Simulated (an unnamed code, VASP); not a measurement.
**In2BiSb in VASP and in the unnamed code**

```xyz
4
Lattice="4.7129 0.0000 0.0000 0.0000 4.7129 0.0000 0.0000 0.0000 6.6420" Properties=species:S:1:pos:R:3 pbc="T T T"
Sb    0.0000    0.0000    0.0000
In    0.0000    2.3565    5.0254
In    2.3565    0.0000    1.6166
Bi    2.3565    2.3565    3.3210
```

Alike in both runs: task single point; functional HSE06; k mesh 4 × 4 × 2; occupations fermi-dirac, width 0.02 eV; no spin polarisation.

```csv
,VASP,unnamed code
version,VASP 6.6.1,unnamed code
potentials or method,"VASP PAW PBE potentials, release 64 (Sb, In_d, Bi_d)",plane waves
plane-wave cutoff (eV),400,420
valence electrons in the cell,46,56
```

|  | VASP | unnamed code | unnamed code less VASP |
| --- | --- | --- | --- |
| pressure (GPa) | -0.1 | 0.1 | +0.23 |
| rms of the force components (eV/Å) | 0.015 | 0.005 | -0.0100 |

VASP's potentials hold 46 valence electrons a cell and the unnamed code's 56, so a difference there can come from the potentials and not from the codes. The unnamed code's warnings: filled band counts differ across k points, stress exchange threshold loose, stress scf threshold loose.

The k mesh is coarse, so the values compare programs but aren't converged. Neither program's run includes spin-orbit coupling.

How long it took:

|  | VASP | unnamed code |
| --- | --- | --- |
| wall time | not given | 62 s |
| run on | 1 core | 4 threads |
| processor | Intel Xeon Platinum 8259CL (Skylake/Cascade Lake) | Arm Neoverse N1 |
| launch command | `mpirun -np 1 vasp_std > vasp.out` | `dft run input.yaml --threads 4 --pin off --max-ram 3686MiB --backend cpu --events-out ev --progress --plain --runs-dir out` |

Each time is that of a single run on a host shared with other jobs, which can slow it. A run may also have computed things that aren't shown. The unnamed code was a development build. These times show the scale of the cost.
